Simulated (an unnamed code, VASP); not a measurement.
# Zr3ZnN3: VASP beside the unnamed code

```
Zr Zn N
1.0
     3.39297   -3.85075   -0.24479
     3.39297    3.85075   -0.24479
    -3.54334    0.00000    4.92642
Zr Zn N
3 1 3
Direct
  0.54900 0.54900 0.04082
  0.76747 0.34536 0.53803
  0.34536 0.76747 0.53803
  0.09729 0.09729 0.01728
  0.47034 0.89276 0.30670
  0.89276 0.47034 0.30670
  0.70365 0.70365 0.82455
```

Change from the starting cell: species swapped into the Zn3SbN3 type (Cm, No. 8).

Alike in both runs: functional PBE; k mesh 4 × 4 × 4; occupations gaussian, width 0.2 eV; no spin polarisation.

The unnamed code relaxed the structure, and its values are those at the end. VASP's run is a single point on that final structure, the one shown.

```csv
,VASP,unnamed code
version,VASP 6.6.1,unnamed code
potentials or method,"VASP PAW PBE potentials, release 64 (Zr_sv, Zn, N)","scalar-relativistic, plane waves, PAW"
plane-wave cutoff (eV),520,420
valence electrons in the cell,63,63
```

VASP gave:

- gap on the k mesh at the Fermi level (eV): none
- pressure (GPa): 0.2
- rms of the force components (eV/Å): 0.013

**Question.** Which values does the unnamed code return?

**Answer.** gap on the k mesh at the Fermi level (eV): none; pressure (GPa): 0.1; rms of the force components (eV/Å): 0.012.

A gap of «none» marks a metal or a gap that the smearing closes.

The k mesh is coarse, so the values compare programs but aren't converged.

Run times:

|  | VASP | unnamed code |
| --- | --- | --- |
| wall time | not given | 215 s |
| run on | 1 core | 1 thread |
| processor | AMD EPYC 9R45 (Zen 5) | AMD EPYC 7R43 (Zen 3) |
| launch command | `mpirun -np 1 vasp_std > vasp.out` | `dft run input.yaml --threads 1 --pin off --max-ram 2560MiB --backend cpu --events-out ev --progress --plain --runs-dir out` |

Each time is that of a single run on a shared host, so it is rough. The unnamed code's time covers its whole relaxation, of 17 steps. The unnamed code was a development build. These times show the scale of the cost.
